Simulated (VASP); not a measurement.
# Ga (C2/m) in VASP: further runs, part 2 of 2

VASP 6.6.1. The steps go on from the part before.

**3. Electric field gradients, LDA (equal xy, yz and zx shear strains of -1 %)**

The input, INCAR:

```
SYSTEM = Ga
PREC = Accurate ; ENCUT = 520
EDIFF = 1E-8 ; ISMEAR = -1
SIGMA = 0.05 ; LREAL = .FALSE.
LASPH = .TRUE. ; NELM = 80
ALGO = Normal ; ISIF = 2
LWAVE = .FALSE. ; LCHARG = .FALSE.
GGA = CA ; LEFG = .TRUE.
NBANDS = 12
```

The input, KPOINTS:

```
regular mesh
0
G
  14 14 16
  0 0 0
```

The input, POSCAR:

```
Ga
1.0
   -1.4221650000      1.3998750000      2.2290000000
    1.3998750000     -1.4221650000      2.2290000000
    1.4081250000      1.4081250000     -2.2430400000
Ga
1
Direct
    0.0000000000      0.0000000000      0.0000000000
```

Potentials or basis: VASP PAW LDA potentials, release 64 (Ga_d).

The run is started by

```sh
$ cat potpaw_LDA.64/Ga_d/POTCAR > POTCAR
$ mpirun -np 1 vasp_std > vasp.out
```

OUTCAR:

```text
SYSTEM = Ga
   PREC = Accurate
   ENCUT = 520
   EDIFF = 1E-8
   ISMEAR = -1
   LREAL = .FALSE.
   LASPH = .TRUE.
   NELM = 80
   ISIF = 2
   GGA = CA

 ion  position               nearest neighbor table
   1  0.000  0.000  0.000-

  Warning from LATTYP: Got some problem with cell dimensions!
  Tried to take original basis but could not verify dimensions!
  LATTYP: Found a base centered monoclinic cell.
 ALAT       =     3.9513559001
 B/A-ratio  =     1.0100247465
 C/A-ratio  =     0.7484908925
 COS(beta)  =    -0.6573258807

  Lattice vectors:

 A1 = (  -2.8080000000,   0.0140400000,   0.0140400000)
 A2 = (   0.0140400000,  -2.8080000000,   0.0140400000)
 A3 = (   1.3858350000,   1.3858350000,   2.2149600000)

Analysis of symmetry for initial positions (statically):
=====================================================================
 Subroutine PRICEL returns:
 Original cell was already a primitive cell.

 Routine SETGRP: Setting up the symmetry group for a
 base centered monoclinic supercell.

 Subroutine GETGRP returns: Found  4 space group operations
 (whereof  4 operations were pure point group operations)
 out of a pool of  4 trial point group operations.

The static configuration has the point symmetry C_2h.

Analysis of symmetry for dynamics (positions and initial velocities):
=====================================================================
 Subroutine PRICEL returns:
 Original cell was already a primitive cell.

 Routine SETGRP: Setting up the symmetry group for a
 base centered monoclinic supercell.

 Subroutine GETGRP returns: Found  4 space group operations
 (whereof  4 operations were pure point group operations)
 out of a pool of  4 trial point group operations.

The dynamic configuration has the point symmetry C_2h.

 Subroutine INISYM returns: Found  4 space group operations
 (whereof  4 operations are pure point group operations),
 and found     1 'primitive' translations

----------------------------------------------------------------------------------------

                                     Primitive cell

  volume of cell :      17.5740

  direct lattice vectors                    reciprocal lattice vectors
    -1.422165000  1.399875000  2.229000000     0.002916936  0.357270525  0.226116774
     1.399875000 -1.422165000  2.229000000     0.357270525  0.002916936  0.226116774
     1.408125000  1.408125000 -2.243040000     0.357932917  0.357932917  0.003579329

  length of vectors
     2.991762742  2.991762742  2.999476700     0.422823287  0.422823287  0.506206241

  position of ions in fractional coordinates (direct lattice)
     0.000000000  0.000000000  0.000000000

  ion indices of the primitive-cell ions
   primitive index   ion index
                 1           1

----------------------------------------------------------------------------------------

 KPOINTS: regular mesh

Automatic generation of k-mesh.
 Grid dimensions read from file:
[... 72 lines left out ...]
   ISYM   =      2    0-nonsym 1-usesym 2-fastsym
   POTIM  = 0.5000    time-step for ionic-motion
   TEBEG  =    0.0;   TEEND  =   0.0 temperature during run
   PSTRESS=    0.0 pullay stress
   NELECT =      13.0000    total number of electrons
   NUPDOWN=      -1.0000    fix difference up-down
   EMIN   =  10.00;   EMAX   =-10.00  energy-range for DOS
   EFERMI =   0.00;   METHOD = LEGACY
   ISMEAR =    -1;   SIGMA  =   0.05  broadening in eV -4-tet -1-fermi 0-gaus
   EFERMI_NEDOS =   21; number of points for ismear=-14 and -15
   IALGO  =     38    algorithm
   IMIX   =      4    mixing-type and parameters
     AMIX     =   0.40;   BMIX     =  1.00
     AMIX_MAG =   1.60;   BMIX_MAG =  1.00
  volume/ion in A,a.u.               =      17.57       118.60
  Fermi-wavevector in a.u.,A,eV,Ry     =   1.480581  2.797892 29.825593  2.192119
  Thomas-Fermi vector in A             =   2.594597
   LORBIT       =      0    0 simple, 1 ext, 2 COOP (PROOUT), +10 PAW based schemes
   GGA     = CA    functional components
   LHFCALC =     F    Hartree Fock is set to
   AEXX    =    0.0000 exact exchange contribution
   IVDW    =     0    specifies the selected vdW correction
   LEPSILON=     F    determine dielectric tensor
   LRPA    =     F    only Hartree local field effects (RPA)
 non-spin polarized calculation
  energy-cutoff  :      520.00
  volume of cell :       17.57
 maximum number of plane-waves:       485
 NGX is ok and might be reduce to    24

 number of electron      12.9999997 magnetization

 Free energy of the ion-electron system (eV)
  ---------------------------------------------------
  ext. energy  EPLUGINS =         0.00000000
  ---------------------------------------------------
  free energy    TOTEN  =        -3.56261123 eV

  energy without entropy =       -3.56000001  energy(sigma->0) =       -3.56130562

 E-fermi :   5.9967     XC(G=0): -11.6942

 val. band max:        5.9862905259   @ k =  -0.3571  -0.4286   0.4375
 cond. band min:       6.0224951649   @ k =  -0.0714   0.3571   0.3750
 fundamental gap:      0.0362046389
 Fermi energy:         5.9966839720

 k-point     1 :       0.0000    0.0000    0.0000
  band No.  band energies     occupation
      1      -9.1661      2.00000
      2      -9.0387      2.00000
      3      -9.0279      2.00000
      4      -9.0080      2.00000
      5      -8.8697      2.00000
      6      -5.6221      2.00000
      7      18.6536      0.00000
      8      18.8559      0.00000
      9      19.0405      0.00000
     10      22.4267      0.00000
     11      22.5718      0.00000
     12      23.1039      0.00000
[... 331 lines left out ...]
 k-point    24 :       0.2857    0.1429    0.0000
  band No.  band energies     occupation
      1      -9.1097      2.00000
      2      -9.0817      2.00000
      3      -8.9981      2.00000
      4      -8.9124      2.00000
      5      -8.8717      2.00000
      6      -2.0950      2.00000
      7       7.4629      0.00000
      8      12.5826      0.00000
      9      15.0905      0.00000
     10      20.2061      0.00000
     11      21.4040      0.00000
     12      24.4067      0.00000

 [... further k-points ...]
[... 5 lines left out ...]
  --------------------------------------------------------------------------------------
  -------------------------------------------------------------------------------------
  Total       -0.1630290     -0.1630290     -0.1809560     -0.0023651     -0.0015737     -0.0015737
  in kB      -14.8629142    -14.8629142    -16.4972686     -0.2156168     -0.1434743     -0.1434739
  external PRESSURE =     -15.4076990 kB  Pullay stress =       0.0000000 kB

 VOLUME and BASIS-vectors are now :
 -----------------------------------------------------------------------------
  energy-cutoff  :      520.00
  volume of cell :       17.57
      direct lattice vectors                 reciprocal lattice vectors
    -1.422165000  1.399875000  2.229000000     0.002916936  0.357270525  0.226116774
     1.399875000 -1.422165000  2.229000000     0.357270525  0.002916936  0.226116774
     1.408125000  1.408125000 -2.243040000     0.357932917  0.357932917  0.003579329

 POSITION                                       TOTAL-FORCE (eV/Angst)
 -----------------------------------------------------------------------------------
      0.00000      0.00000      0.00000         0.000000      0.000000      0.000000
 -----------------------------------------------------------------------------------
    total drift:                               -0.000000      0.000000      0.000000

  FREE ENERGIE OF THE ION-ELECTRON SYSTEM (eV)
  ---------------------------------------------------
  free  energy   TOTEN  =        -3.5626112328 eV

  energy  without entropy=       -3.5600000147  energy(sigma->0) =       -3.56130562

 Electric field gradients (V/A^2)
---------------------------------------------------------------------
 ion       V_xx      V_yy      V_zz      V_xy      V_xz      V_yz
---------------------------------------------------------------------
   1     -10.310   -10.310    20.619     0.080    -0.613    -0.613
---------------------------------------------------------------------

 Electric field gradients after diagonalization (V/A^2)
 (convention: |V_zz| > |V_xx| > |V_yy|)
----------------------------------------------------------------------
 ion       V_xx      V_yy      V_zz     asymmetry (V_yy - V_xx)/ V_zz
----------------------------------------------------------------------
   1     -10.390   -10.254    20.644       0.007
----------------------------------------------------------------------

           NMR quadrupolar parameters

 Cq : quadrupolar parameter    Cq=e*Q*V_zz/h
 eta: asymmetry parameters     (V_yy - V_xx)/ V_zz
 Q  : nuclear electric quadrupole moment in mb (millibarn)
----------------------------------------------------------------------
 ion       Cq(MHz)       eta       Q (mb)
----------------------------------------------------------------------
   1       0.050       0.007       1.000
----------------------------------------------------------------------
```

OSZICAR:

```text
N       E                     dE             d eps       ncg     rms          rms(c)
DAV:   1     0.436191128149E+02    0.43619E+02   -0.66652E+03 22152   0.192E+03
DAV:   2    -0.145111566023E+01   -0.45070E+02   -0.43295E+02 21492   0.266E+02
DAV:   3    -0.358547973224E+01   -0.21344E+01   -0.21286E+01 23360   0.460E+01
DAV:   4    -0.360255821990E+01   -0.17078E-01   -0.17076E-01 23336   0.439E+00
DAV:   5    -0.360272842479E+01   -0.17020E-03   -0.17020E-03 24096   0.425E-01    0.921E-01
DAV:   6    -0.357111629662E+01    0.31612E-01   -0.46233E-02 25408   0.445E+00    0.439E-01
DAV:   7    -0.356350143833E+01    0.76149E-02   -0.76592E-03 25888   0.143E+00    0.121E-01
DAV:   8    -0.356261202351E+01    0.88941E-03   -0.82816E-04 25704   0.507E-01    0.854E-03
DAV:   9    -0.356261119406E+01    0.82945E-06   -0.62056E-06 25172   0.397E-02    0.285E-03
DAV:  10    -0.356261123807E+01   -0.44014E-07   -0.14261E-07 23700   0.526E-03    0.238E-04
DAV:  11    -0.356261123283E+01    0.52451E-08   -0.48485E-09 17140   0.115E-03
   1 F= -.35626112E+01 E0= -.35613056E+01  d E =-.261122E-02
```

stdout:

```text
POSCAR found type information on POSCAR Ga
 POSCAR found :  1 types and       1 ions
 scaLAPACK will be used
 LDA part: xc-table for (Slater(with rela. corr.)+CA(PZ))
 , standard interpolation
 POSCAR, INCAR and KPOINTS ok, starting setup
 FFT: planning ... GRIDC
 FFT: planning ... GRID_SOFT
 FFT: planning ... GRID
 WAVECAR not read
 entering main loop
ion   1
```

It took 83 s on 1 thread of AMD EPYC 9R45 (Zen 5), shared host; peak memory 0.24 GiB.

What came out:

```
Free energy                             : -3.5626 eV
Pressure                                : -1.5 GPa
Band gap on the k mesh                  : zero (an odd number of electrons rules out a gap without spin polarisation)
Largest electric field gradient by atom : Ga +20.6 V/Å²
```

Electric field gradients, principal values (V/Å²):
```
atom    least   middle  greatest (by size)
1 Ga  -10.254  -10.390              20.644
```

Caveat: the cell differs from its parent crystal (equal xy, yz and zx shear strains of -1 %); without QUAD_EFG the Cq values of the log hold for a quadrupole moment of 1 mb, not for the nuclei.

The gap in the log of VASP goes by the Fermi energy; the results here count the filled bands.